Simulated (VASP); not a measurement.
PtSO, a slab with vacuum:

```xyz
3
Lattice="3.3429 0.0000 0.0000 -1.6715 2.8950 0.0000 0.0000 0.0000 29.1078" Properties=species:S:1:pos:R:3 pbc="T T T"
Pt    0.0000    0.0000    9.0788
O     0.0000    1.9300   10.0434
S     1.6715    0.9650    7.8778
```

Base run:

| Item | Value |
| --- | --- |
| Program | VASP 6.6.1 |
| Functional | PBE |
| Potentials or basis | VASP PAW PBE potentials, release 64 (Pt, O, S) |
| Cutoff | 520 eV |
| k mesh | 12 × 12 × 1 |
| Occupations | fermi-dirac, width 0.02 eV |
| Spin | no spin polarisation |

Its results: band gap on the k mesh 1.29 eV (least direct gap 1.63 eV); largest force 0.309 eV/Å.

Q: The run is repeated on the same cell with these changes: functional from PBE to r2SCAN; occupations from fermi-dirac, width 0.02 eV to gaussian, width 0.01 eV. What comes out?

A: Band gap on the k mesh 1.50 eV (least direct gap 1.88 eV); largest force 0.063 eV/Å.

Caveats: spin-orbit coupling is left out, which moves the levels of the heavy elements; the PAW data sets were made with another functional, which shifts forces and pressure a little (at least some runs).

A k mesh can miss the band edges.

Wall times with 3 atoms in the input: PBE single point, 2 min; r2SCAN single point, 7 min. They ran on one MPI rank of AMD EPYC 9R45 (Zen 5). Launch command: `mpirun -np 1 vasp_std > vasp.out`. The times give a sense of scale, and aren't a controlled comparison. The hosts were shared, so the times are rough.
